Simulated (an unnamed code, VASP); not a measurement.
# One calculation of P, two programs

Contents of INCAR:

```
PREC = Accurate ; ENCUT = 500
EDIFF = 1E-6 ; ISMEAR = 0
SIGMA = 0.05 ; LREAL = False
LASPH = True ; NELM = 120
ALGO = Normal ; ISIF = 2
LWAVE = False ; LCHARG = True
GGA = PS ; LELF = True
LVHAR = True ; NBANDS = 30
GGA_COMPAT = False
```

The input KPOINTS:

```
Automatic mesh
0
Gamma
  6 6 6
```

File POSCAR:

```
P
1.0
    4.5164988030     -3.9859026526     -0.0096600381
    4.5164988030      3.9859026526     -0.0096600381
   -0.0334229708      0.0000000000      5.2942619569
P
8
Direct
    0.8640556817      0.8557742322      0.2344806648
    0.1364645683      0.1352173121      0.7744001646
    0.7212323508      0.7149620932      0.5926181028
    0.2911494258      0.2793906512      0.4087483148
    0.4868522737      0.7970856325      0.2481769734
    0.2181731281      0.4992674300      0.7405958112
    0.5141966220      0.2199827831      0.7554716427
    0.7678759497      0.4983198656      0.2455083257
```

Input for the unnamed code:

```yaml
crystal:
  lattice:
    - [4.516498803, -3.9859026526, -0.0096600381]
    - [4.516498803, 3.9859026526, -0.0096600381]
    - [-0.0334229708, 0.0, 5.2942619569]
  atoms:
    - { symbol: P, position: [0.8640556817, 0.8557742322, 0.2344806648] }
    - { symbol: P, position: [0.1364645683, 0.1352173121, 0.7744001646] }
    - { symbol: P, position: [0.7212323508, 0.7149620932, 0.5926181028] }
    - { symbol: P, position: [0.2911494258, 0.2793906512, 0.4087483148] }
    - { symbol: P, position: [0.4868522737, 0.7970856325, 0.2481769734] }
    - { symbol: P, position: [0.2181731281, 0.49926743, 0.7405958112] }
    - { symbol: P, position: [0.514196622, 0.2199827831, 0.7554716427] }
    - { symbol: P, position: [0.7678759497, 0.4983198656, 0.2455083257] }
basis:
  ecutwfc: 420
kpoints:
  mp_grid: { grid: [6, 6, 6] }
hamiltonian:
  xc: pbesol
scf:
  occupations: { method: gaussian, width: 0.05 }
output:
  forces: true
  stress: true
  eigenvalues: true
```

Change from the starting cell: all atoms moved at random (sigma 0.06 Å a component).

Alike in both runs: task single point; functional PBEsol; k mesh 6 × 6 × 6; occupations gaussian, width 0.05 eV; no spin polarisation.

|  | VASP | unnamed code |
| --- | --- | --- |
| version | VASP 6.6.1 | unnamed code |
| potentials or method | VASP PAW PBE potentials, release 64 (P) | scalar-relativistic, plane waves, PAW |
| plane-wave cutoff (eV) | 500 | 420 |
| valence electrons in the cell | 40 | 40 |

```tsv
	VASP	unnamed code	unnamed code less VASP
gap on the k mesh at the Fermi level (eV)	1.51	1.52	+0.008
least direct gap on the mesh (eV)	1.92	1.93	+0.007
pressure (GPa)	-6.1	-6.0	+0.14
traceless stress, the component that is largest in VASP (GPa)	-1.84	-1.85	-0.007
rms of the force components (eV/Å)	1.159	1.130	-0.0294
```

VASP's potentials were made for PBE, not for PBEsol. Atom by atom the forces differ by 0.033 eV/Å (rms over components).

Time and hardware:

|  | unnamed code | VASP |
| --- | --- | --- |
| wall time | 30 s | not given |
| run on | 2 threads | 1 core |
| processor | Arm Neoverse V1 | Intel Xeon Platinum 8488C (Sapphire Rapids) |
| launch command | `dft run input.yaml --threads 2 --pin off --max-ram 5120MiB --backend cpu --events-out ev --progress --plain --runs-dir out` | `mpirun -np 1 vasp_std > vasp.out` |

Each time is that of a single run on a shared host, so it is rough. A time includes anything else that the run computed. The unnamed code was a development build. These times show the scale of the cost.
